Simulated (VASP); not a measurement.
# Al3GaN4 (P4/mmm) in VASP: notebook

Al3GaN4 is run at these levels: PBE; tasks: single point, relaxation of cell and atoms.

Program: VASP 6.6.1. These are calculated values, not measurements. Logs are shortened: lines on timing, memory, paths and dates and some standing lists are left out, and cuts for length are marked.

## 1. The cell of the first run

It takes space group P4/mmm (No. 123, tetragonal). The conventional cell has a = 2.915 Å, b = 2.915 Å, c = 8.259 Å, α = 90.00°, β = 90.00°, γ = 90.00°. Within 2.7 Å of Al (site symmetry 4mm) lie 6 N at 2.03 to 2.10 Å. Al (site symmetry 4/mmm) has 6 N at 2.01 to 2.06 Å within 2.7 Å. Ga (site symmetry 4/mmm) has 6 N at 2.06 to 2.12 Å within 2.7 Å. N (site symmetry 4/mmm) has 4 Ga at 2.06 Å and 2 Al at 2.10 Å within 2.7 Å. N (site symmetry 4mm) has 5 Al at 2.01 to 2.06 Å and 1 Ga at 2.12 Å within 2.7 Å. Within 2.7 Å of N (site symmetry 4/mmm) lie 6 Al at 2.03 to 2.06 Å.

## 2. Single point, PBE

INCAR

```
SYSTEM = Al3GaN4
  ALGO = Normal
  EDIFF = 1E-6
  ENCUT = 520
  GGA = PE
  ISIF = 2
  ISMEAR = 0
  LASPH = .True.
  LCHARG = .False.
  LREAL = .False.
  LWAVE = .False.
  NBANDS = 31
  NELM = 60
  PREC = Accurate
  SIGMA = 0.1
```

KPOINTS

```
k-points
0
Gamma
  6 6 2
  0 0 0
```

POSCAR

```
Al3GaN4
1.0
    2.9146332994      0.0000000000      0.0000000000
    0.0000000000      2.9146332994      0.0000000000
    0.0000000000      0.0000000000      8.2588078317
Al Ga N
3 1 4
Direct
    0.0000000000      0.0000000000      0.2542240546
    0.5000000000      0.5000000000      0.5000000000
    0.0000000000      0.0000000000      0.7457759454
    0.5000000000      0.5000000000      0.0000000000
    0.0000000000      0.0000000000      0.0000000000
    0.5000000000      0.5000000000      0.2561575055
    0.0000000000      0.0000000000      0.5000000000
    0.5000000000      0.5000000000      0.7438424945
```

Potentials or basis: VASP PAW PBE potentials, release 64 (Al, Ga_d, N).

Command:

```sh
cat potpaw_PBE.64/Al/POTCAR potpaw_PBE.64/Ga_d/POTCAR potpaw_PBE.64/N/POTCAR > POTCAR
mpirun -np 1 vasp_std > vasp.out
```

OUTCAR:

```text
SYSTEM = Al3GaN4
   EDIFF = 1E-6
   ENCUT = 520
   GGA = PE
   ISIF = 2
   ISMEAR = 0
   LASPH = .True.
   LREAL = .False.
   NELM = 60
   PREC = Accurate

 ion  position               nearest neighbor table
   1  0.000  0.000  0.254-   7 2.03   6 2.06   6 2.06   6 2.06   6 2.06   5 2.10   2 2.89   2 2.89
                             2 2.89   2 2.89   4 2.94   4 2.94   4 2.94   4 2.94
   2  0.500  0.500  0.500-   6 2.01   8 2.01   7 2.06   7 2.06   7 2.06   7 2.06   3 2.89   3 2.89
                             1 2.89   3 2.89   1 2.89   1 2.89   3 2.89   1 2.89
   3  0.000  0.000  0.746-   7 2.03   8 2.06   8 2.06   8 2.06   8 2.06   5 2.10   2 2.89   2 2.89
                             2 2.89   2 2.89   4 2.94   4 2.94   4 2.94   4 2.94
   4  0.500  0.500  0.000-   5 2.06   5 2.06   5 2.06   5 2.06   8 2.12   6 2.12   3 2.94   3 2.94
                             1 2.94   3 2.94   1 2.94   1 2.94   3 2.94   1 2.94
   5  0.000  0.000  0.000-   4 2.06   4 2.06   4 2.06   4 2.06   1 2.10   3 2.10
   6  0.500  0.500  0.256-   2 2.01   1 2.06   1 2.06   1 2.06   1 2.06   4 2.12
   7  0.000  0.000  0.500-   1 2.03   3 2.03   2 2.06   2 2.06   2 2.06   2 2.06
   8  0.500  0.500  0.744-   2 2.01   3 2.06   3 2.06   3 2.06   3 2.06   4 2.12

  LATTYP: Found a simple tetragonal cell.
 ALAT       =     2.9146332994
 C/A-ratio  =     2.8335666903

  Lattice vectors:

 A1 = (   2.9146332994,   0.0000000000,   0.0000000000)
 A2 = (   0.0000000000,   2.9146332994,   0.0000000000)
 A3 = (   0.0000000000,   0.0000000000,   8.2588078317)

Analysis of symmetry for initial positions (statically):
=====================================================================
 Subroutine PRICEL returns:
 Original cell was already a primitive cell.

 Routine SETGRP: Setting up the symmetry group for a
 simple tetragonal supercell.

 Subroutine GETGRP returns: Found 16 space group operations
 (whereof 16 operations were pure point group operations)
 out of a pool of 16 trial point group operations.

The static configuration has the point symmetry D_4h.

Analysis of symmetry for dynamics (positions and initial velocities):
=====================================================================
 Subroutine PRICEL returns:
 Original cell was already a primitive cell.

 Routine SETGRP: Setting up the symmetry group for a
 simple tetragonal supercell.

 Subroutine GETGRP returns: Found 16 space group operations
 (whereof 16 operations were pure point group operations)
 out of a pool of 16 trial point group operations.

The dynamic configuration has the point symmetry D_4h.

 Subroutine INISYM returns: Found 16 space group operations
 (whereof 16 operations are pure point group operations),
 and found     1 'primitive' translations

----------------------------------------------------------------------------------------

                                     Primitive cell

  volume of cell :      70.1593

  direct lattice vectors                    reciprocal lattice vectors
     2.914633299  0.000000000  0.000000000     0.343096334  0.000000000  0.000000000
     0.000000000  2.914633299  0.000000000     0.000000000  0.343096334  0.000000000
     0.000000000  0.000000000  8.258807832     0.000000000  0.000000000  0.121082851

  length of vectors
     2.914633299  2.914633299  8.258807832     0.343096334  0.343096334  0.121082851

  position of ions in fractional coordinates (direct lattice)
     0.000000000  0.000000000  0.254224055
     0.500000000  0.500000000  0.500000000
     0.000000000  0.000000000  0.745775945
     0.500000000  0.500000000  0.000000000
     0.000000000  0.000000000  0.000000000
     0.500000000  0.500000000  0.256157505
     0.000000000  0.000000000  0.500000000
     0.500000000  0.500000000  0.743842495

  ion indices of the primitive-cell ions
   primitive index   ion index
                 1           1
                 2           2
                 3           3
                 4           4
                 5           5
                 6           6
                 7           7
                 8           8

----------------------------------------------------------------------------------------

 KPOINTS: k-points

Automatic generation of k-mesh.
 Grid dimensions read from file:
 generate k-points for:    6    6    2

 Generating k-lattice:

  Cartesian coordinates                     Fractional coordinates (reciprocal lattice)
     0.057182722  0.000000000  0.000000000     0.166666667  0.000000000  0.000000000
     0.000000000  0.057182722  0.000000000     0.000000000  0.166666667  0.000000000
     0.000000000  0.000000000  0.060541426     0.000000000  0.000000000  0.500000000

  Length of vectors
     0.057182722  0.057182722  0.060541426

  Shift w.r.t. Gamma in fractional coordinates (k-lattice)
     0.000000000  0.000000000  0.000000000

 Subroutine IBZKPT returns following result:
 ===========================================

 Found     20 irreducible k-points:

 Following reciprocal coordinates:
            Coordinates               Weight
  0.000000  0.000000  0.000000      1.000000
  0.166667  0.000000  0.000000      4.000000
  0.333333  0.000000  0.000000      4.000000
  0.500000  0.000000  0.000000      2.000000
  0.166667  0.166667  0.000000      4.000000
  0.333333  0.166667  0.000000      8.000000
[... 12 lines left out ...]
  0.500000  0.333333  0.500000      4.000000
  0.500000  0.500000  0.500000      1.000000
   k-points           NKPTS =     20   k-points in BZ     NKDIM =     20   number of bands    NBANDS=     31
   number of dos      NEDOS =    301   number of ions     NIONS =      8
   total plane-waves  NPLWV =  36864
   dimension x,y,z NGX =    24 NGY =   24 NGZ =   64
   dimension x,y,z NGXF=    48 NGYF=   48 NGZF=  128
   ions per type =               3   1   4
   NGX,Y,Z   is equivalent  to a cutoff of  13.69, 13.69, 12.88 a.u.
   NGXF,Y,Z  is equivalent  to a cutoff of  27.38, 27.38, 25.77 a.u.
 SYSTEM =  Al3GaN4
   PREC   = accura    normal or accurate (medium, high low for compatibility)
   ISTART =      0    job   : 0-new  1-cont  2-samecut
   ICHARG =      2    charge: 1-file 2-atom 10-const
   ISPIN  =      1    spin polarized calculation?
   LNONCOLLINEAR =      F non collinear calculations
   LSORBIT =      F    spin-orbit coupling
   LASPH  =      T    aspherical Exc in radial PAW
   ENCUT  =  520.0 eV  38.22 Ry    6.18 a.u.   5.42  5.42 15.36*2*pi/ulx,y,z
   NELM   =     60;   NELMIN=  2; NELMDL= -5     # of ELM steps
   EDIFF  = 0.1E-05   stopping-criterion for ELM
   LREAL  =      F    real-space projection
   EDIFFG = 0.1E-04   stopping-criterion for IOM
   NSW    =      0    number of steps for IOM
   IBRION =     -1    ionic relax: 0-MD 1-quasi-New 2-CG
   NFREE  =      0    steps in history (QN), initial steepest desc. (CG)
   ISIF   =      2    stress and relaxation
   ISYM   =      2    0-nonsym 1-usesym 2-fastsym
   POTIM  = 0.5000    time-step for ionic-motion
   TEBEG  =    0.0;   TEEND  =   0.0 temperature during run
   PSTRESS=    0.0 pullay stress
   NELECT =      42.0000    total number of electrons
   NUPDOWN=      -1.0000    fix difference up-down
   EMIN   =  10.00;   EMAX   =-10.00  energy-range for DOS
   EFERMI =   0.00;   METHOD = LEGACY
   ISMEAR =     0;   SIGMA  =   0.10  broadening in eV -4-tet -1-fermi 0-gaus
   EFERMI_NEDOS =   21; number of points for ismear=-14 and -15
   IALGO  =     38    algorithm
   IMIX   =      4    mixing-type and parameters
     AMIX     =   0.40;   BMIX     =  1.00
     AMIX_MAG =   1.60;   BMIX_MAG =  1.00
  volume/ion in A,a.u.               =       8.77        59.18
  Fermi-wavevector in a.u.,A,eV,Ry     =   1.379737  2.607324 25.901046  1.903673
  Thomas-Fermi vector in A             =   2.504679
   LORBIT       =      0    0 simple, 1 ext, 2 COOP (PROOUT), +10 PAW based schemes
   GGA     = PE    functional components
   LHFCALC =     F    Hartree Fock is set to
   AEXX    =    0.0000 exact exchange contribution
   IVDW    =     0    specifies the selected vdW correction
   LEPSILON=     F    determine dielectric tensor
   LRPA    =     F    only Hartree local field effects (RPA)
 non-spin polarized calculation
 Gauss-broadening in eV      SIGMA  =   0.10
  energy-cutoff  :      520.00
  volume of cell :       70.16
 maximum number of plane-waves:      1908
 NGX is ok and might be reduce to    24
   NGX = 11   NGY = 11   NGZ = 31

 number of electron      41.9999996 magnetization

 Free energy of the ion-electron system (eV)
  ---------------------------------------------------
  ext. energy  EPLUGINS =         0.00000000
  ---------------------------------------------------
  free energy    TOTEN  =       -54.62784870 eV

  energy without entropy =      -54.62784870  energy(sigma->0) =      -54.62784870

 E-fermi :   9.4791     XC(G=0): -12.3825

 val. band max:        9.0308019836   @ k =   0.5000   0.0000   0.0000
 cond. band min:      11.3460808907   @ k =   0.5000   0.5000   0.0000
 fundamental gap:      2.3152789071
 Fermi energy:         9.4791128607

 k-point     1 :       0.0000    0.0000    0.0000
  band No.  band energies     occupation
      1      -8.1881      2.00000
      2      -6.9734      2.00000
      3      -6.5081      2.00000
      4      -5.3594      2.00000
      5      -4.8445      2.00000
      6      -4.5768      2.00000
[... 23 lines left out ...]
     30      19.5528      0.00000
     31      21.6662      0.00000

 k-point     2 :       0.1667    0.0000    0.0000
  band No.  band energies     occupation
      1      -7.8185      2.00000
      2      -6.6612      2.00000
      3      -6.2211      2.00000
      4      -5.2697      2.00000
      5      -4.8062      2.00000
      6      -4.6231      2.00000
[... 23 lines left out ...]
     30      19.3749      0.00000
     31      20.0412      0.00000

 k-point     3 :       0.3333    0.0000    0.0000
  band No.  band energies     occupation
      1      -6.7934      2.00000
      2      -5.8785      2.00000
      3      -5.5120      2.00000
      4      -5.1083      2.00000
      5      -4.7661      2.00000
      6      -4.7449      2.00000
[... 23 lines left out ...]
     30      19.7045      0.00000
     31      20.4200      0.00000

 k-point     4 :       0.5000    0.0000    0.0000
  band No.  band energies     occupation
      1      -5.7504      2.00000
      2      -5.3801      2.00000
      3      -5.0382      2.00000
      4      -5.0037      2.00000
      5      -4.8685      2.00000
      6      -4.8348      2.00000
[... 23 lines left out ...]
     30      19.4654      0.00000
     31      19.5671      0.00000

 k-point     5 :       0.1667    0.1667    0.0000
  band No.  band energies     occupation
      1      -7.4714      2.00000
      2      -6.4028      2.00000
      3      -5.9469      2.00000
      4      -5.1785      2.00000
      5      -4.7593      2.00000
      6      -4.6717      2.00000
[... 23 lines left out ...]
     30      18.6442      0.00000
     31      18.9215      0.00000
[... 406 lines left out ...]
     30      19.9001      0.00000
     31      20.4247      0.00000

 k-point    18 :       0.3333    0.3333    0.5000
  band No.  band energies     occupation
      1      -6.2645      2.00000
      2      -5.4266      2.00000
      3      -5.2858      2.00000
      4      -4.6866      2.00000
      5      -4.6750      2.00000
      6      -4.5345      2.00000
[... 23 lines left out ...]
     30      19.3483      0.00000
     31      19.5428      0.00000

 k-point    19 :       0.5000    0.3333    0.5000
  band No.  band energies     occupation
      1      -6.2870      2.00000
      2      -5.2841      2.00000
      3      -4.7362      2.00000
      4      -4.6982      2.00000
      5      -4.4775      2.00000
      6      -4.3660      2.00000
[... 23 lines left out ...]
     30      20.5802      0.00000
     31      20.6069      0.00000

 k-point    20 :       0.5000    0.5000    0.5000
  band No.  band energies     occupation
      1      -6.4295      2.00000
      2      -5.1792      2.00000
      3      -4.7093      2.00000
      4      -4.7093      2.00000
      5      -4.3854      2.00000
      6      -4.0490      2.00000
[... 23 lines left out ...]
     30      21.3859      0.00000
     31      21.3859      0.00000

------------------------ aborting loop because EDIFF is reached ----------------------------------------

  FORCE on cell =-STRESS in cart. coord.  units (eV):
  Direction    XX          YY          ZZ          XY          YZ          ZX
  --------------------------------------------------------------------------------------
  -------------------------------------------------------------------------------------
  Total        0.0187394      0.0187394     -0.0001994      0.0000000      0.0000000     -0.0000000
  in kB        0.4279388      0.4279388     -0.0045527      0.0000000      0.0000000     -0.0000000
  external PRESSURE =       0.2837750 kB  Pullay stress =       0.0000000 kB

 VOLUME and BASIS-vectors are now :
 -----------------------------------------------------------------------------
  energy-cutoff  :      520.00
  volume of cell :       70.16
      direct lattice vectors                 reciprocal lattice vectors
     2.914633299  0.000000000  0.000000000     0.343096334  0.000000000  0.000000000
     0.000000000  2.914633299  0.000000000     0.000000000  0.343096334  0.000000000
     0.000000000  0.000000000  8.258807832     0.000000000  0.000000000  0.121082851

 POSITION                                       TOTAL-FORCE (eV/Angst)
 -----------------------------------------------------------------------------------
      0.00000      0.00000      2.09959         0.000000     -0.000000     -0.003151
      1.45732      1.45732      4.12940         0.000000     -0.000000      0.000000
      0.00000      0.00000      6.15922         0.000000      0.000000      0.003151
      1.45732      1.45732      0.00000         0.000000     -0.000000      0.000000
      0.00000      0.00000      0.00000         0.000000     -0.000000      0.000000
      1.45732      1.45732      2.11556         0.000000      0.000000      0.021701
      0.00000      0.00000      4.12940         0.000000     -0.000000      0.000000
      1.45732      1.45732      6.14325         0.000000     -0.000000     -0.021701
 -----------------------------------------------------------------------------------
    total drift:                                0.000000     -0.000000     -0.000000

  FREE ENERGIE OF THE ION-ELECTRON SYSTEM (eV)
  ---------------------------------------------------
  free  energy   TOTEN  =       -54.6278487019 eV

  energy  without entropy=      -54.6278487019  energy(sigma->0) =      -54.62784870
```

Run time: 23 s. Hardware: 1 thread of Intel Xeon Platinum 8559C (Emerald Rapids), shared host; peak memory 0.2 GiB.

Results:

| Property | Result |
| --- | --- |
| Free energy | -54.6278 eV |
| Pressure | 0.0 GPa |
| Largest force | 0.022 eV/Å |
| Band gap on the k mesh | 2.32 eV, indirect (least direct gap 2.88 eV) |

Forces in eV/Å, atoms in the order of the input:
```
Al   0.000  0.000 -0.003
Al   0.000  0.000  0.000
Al   0.000  0.000  0.003
Ga   0.000  0.000  0.000
N    0.000  0.000  0.000
N    0.000  0.000  0.022
N    0.000  0.000  0.000
N    0.000  0.000 -0.022
```

Levels at points of the mesh, in eV from the valence-band top:
```csv
k point,band 18,band 19,band 20,band 21,band 22,band 23,band 24,band 25
"(0.00, 0.00, 0.00)",-1.47,-0.05,-0.04,-0.04,2.84,4.64,5.75,6.76
"(0.50, 0.00, 0.00)",-0.96,-0.92,-0.47,0.00,5.59,5.67,7.71,7.77
"(0.50, 0.50, 0.00)",-2.76,-2.72,-2.72,-2.67,2.32,4.04,6.02,6.02
"(0.00, 0.00, 0.50)",-0.74,-0.74,-0.36,-0.36,3.31,5.07,5.86,5.89
"(0.50, 0.00, 0.50)",-1.01,-0.96,-0.95,0.00,6.44,6.73,6.97,7.08
"(0.50, 0.50, 0.50)",-3.45,-3.38,-3.30,-3.23,3.18,5.41,5.55,5.79
```

A k mesh can miss the band edges. A hybrid or GW would open this gap; PBE tends to underestimate it.

## 3. Single point, PBE

This run uses another cell than the first one, of 13.32 Å³/atom, 1.519 times its volume.

INCAR

```
SYSTEM = Al3GaN4
ALGO = Normal
EDIFF = 1E-6
ENCUT = 520
GGA = PE
ISIF = 2
ISMEAR = 0
LASPH = .True.
LCHARG = .False.
LREAL = .False.
LWAVE = .False.
NBANDS = 31
NELM = 80
PREC = Accurate
SIGMA = 0.1
```

KPOINTS is that of step 2.

POSCAR

```
Al3GaN4
1.0
    3.3522266300      0.0000000000      0.0000000000
    0.0000000000      3.3522266300      0.0000000000
    0.0000000000      0.0000000000      9.4815287300
Al Ga N
3 1 4
Direct
    0.0000000000      0.0000000000      0.2500000000
    0.5000000000      0.5000000000      0.5000000000
    0.0000000000      0.0000000000      0.7500000000
    0.5000000000      0.5000000000      0.0000000000
    0.0000000000      0.0000000000      0.0000000000
    0.5000000000      0.5000000000      0.2500000000
    0.0000000000      0.0000000000      0.5000000000
    0.5000000000      0.5000000000      0.7500000000
```

Potentials or basis: VASP PAW PBE potentials, release 64 (Al, Ga_d, N).

Command:

```sh
cat potpaw_PBE.64/Al/POTCAR potpaw_PBE.64/Ga_d/POTCAR potpaw_PBE.64/N/POTCAR > POTCAR
mpirun -np 1 vasp_std > vasp.out
```

Wall time 70 s (1 thread of Intel Xeon Platinum 8559C (Emerald Rapids), shared host); peak memory 0.24 GiB.

Results (log left out):

| Property | Result |
| --- | --- |
| Free energy | -47.8527 eV |
| Pressure | -40.4 GPa |
| Largest force | 0.427 eV/Å |
| Band gap on the k mesh | zero (band 21 reaches 4.65 eV, above the bottom of band 22 at 4.56 eV) |

Forces in eV/Å, atoms in the order of the input:
```
Al   0.000  0.000 -0.012
Al   0.000  0.000  0.000
Al   0.000  0.000  0.012
Ga   0.000  0.000  0.000
N    0.000  0.000  0.000
N    0.000  0.000  0.427
N    0.000  0.000  0.000
N    0.000  0.000 -0.427
```

Stress tensor (GPa, compression positive):
```
-40.40   0.00   0.00
  0.00 -40.40   0.00
  0.00   0.00 -40.27
```

Levels at points of the mesh, in eV from the Fermi level:
| k point | band 19 | band 20 | band 21 | band 22 | band 23 | band 24 |
| --- | --- | --- | --- | --- | --- | --- |
| (0.00, 0.00, 0.00) | -0.33 | -0.12 | -0.12 | -0.12 | 0.53 | 2.91 |
| (0.50, 0.00, 0.00) | -0.52 | -0.29 | -0.11 | 3.47 | 3.47 | 4.51 |
| (0.50, 0.50, 0.00) | -1.85 | -1.85 | -1.84 | -0.17 | 0.80 | 3.52 |
| (0.00, 0.00, 0.50) | -0.44 | -0.39 | -0.39 | 0.78 | 1.66 | 2.10 |
| (0.50, 0.00, 0.50) | -0.56 | -0.55 | -0.11 | 4.23 | 4.28 | 4.32 |
| (0.50, 0.50, 0.50) | -2.49 | -2.43 | -2.43 | 1.10 | 2.22 | 2.23 |

[end of part 1 of 2]
